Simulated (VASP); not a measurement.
The system is Si5C.

```
CELL_PARAMETERS angstrom
2.76086 0.00000 0.00000
-1.38043 2.39097 0.00000
0.00000 0.00000 13.45137
ATOMIC_POSITIONS crystal
Si 0.33333 0.66667 0.66667
Si 0.33333 0.66667 0.00000
Si 0.33333 0.66667 0.33333
Si 0.66667 0.33333 0.83333
Si 0.66667 0.33333 0.16667
C 0.66667 0.33333 0.50000
```

```yaml
Program: VASP 6.6.1
Task: relaxation of cell and atoms
Functional: PBE
Potentials_or_basis: VASP PAW PBE potentials, release 64 (Si, C_h)
Cutoff: 1300 eV
k_mesh: 6 × 6 × 2
Occupations: gaussian, width 0.1 eV
Spin: no spin polarisation
```

At the start: pressure -8.5 GPa; volume 14.80 Å³/atom.

Question: Where does the relaxation end?

Answer: Over 18 steps the energy falls by 662.5 meV/atom and the volume is 12.90 Å³/atom (-12.8 %); space group P-6m2 (No. 187, to 0.1 Å) before and after.

The path:
```tsv
step	energy change (eV)	largest force (eV/Å)	pressure (GPa)	volume (Å³)
1	0.0000	1.3803	-8.46	88.79
2	-0.7042	1.7933	0.03	79.05
3	-0.7560	1.8792	2.61	76.69
4	-0.7570	2.0488	9.50	72.07
5	-1.1152	2.1634	11.16	71.13
6	-2.7434	2.9546	22.83	67.61
7	-3.1390	2.6098	20.03	69.43
8	-3.1881	2.4354	18.89	70.31
9	-3.5532	1.9344	11.48	72.84
10	-3.8780	0.5721	-3.93	80.57
11	-3.8899	0.7162	-2.19	79.41
12	-3.8902	0.7477	-1.81	79.17
13	-3.9080	0.6712	-1.58	78.92
14	-3.9482	0.4493	-0.84	78.17
15	-3.9691	0.1842	0.91	76.68
16	-3.9713	0.1367	0.47	77.02
17	-3.9741	0.0710	0.18	77.20
18	-3.9753	0.0154	-0.15	77.39
```

Final structure:
```
Si C
1.0
     2.94403    0.00000    0.00000
    -1.47201    2.54960    0.00000
     0.00000    0.00000   10.31020
Si C
5 1
Direct
  0.33333 0.66667 0.61838
  0.33333 0.66667 0.00000
  0.33333 0.66667 0.38162
  0.66667 0.33333 0.81363
  0.66667 0.33333 0.18637
  0.66667 0.33333 0.50000
```

Caveat: the k points lie up to 0.41 Å⁻¹ apart in the final cell, too coarse for converged energies and pressures of a metal; a cell axis changed by over 15 % at a fixed basis, so the end point is rough.

The PBE cell relaxation behind this (6 atoms in its input) took 22 min (wall time) on one MPI rank of AMD EPYC 7R43 (Zen 3). The command was `mpirun -np 1 vasp_std > vasp.out`. The host was shared with other jobs.
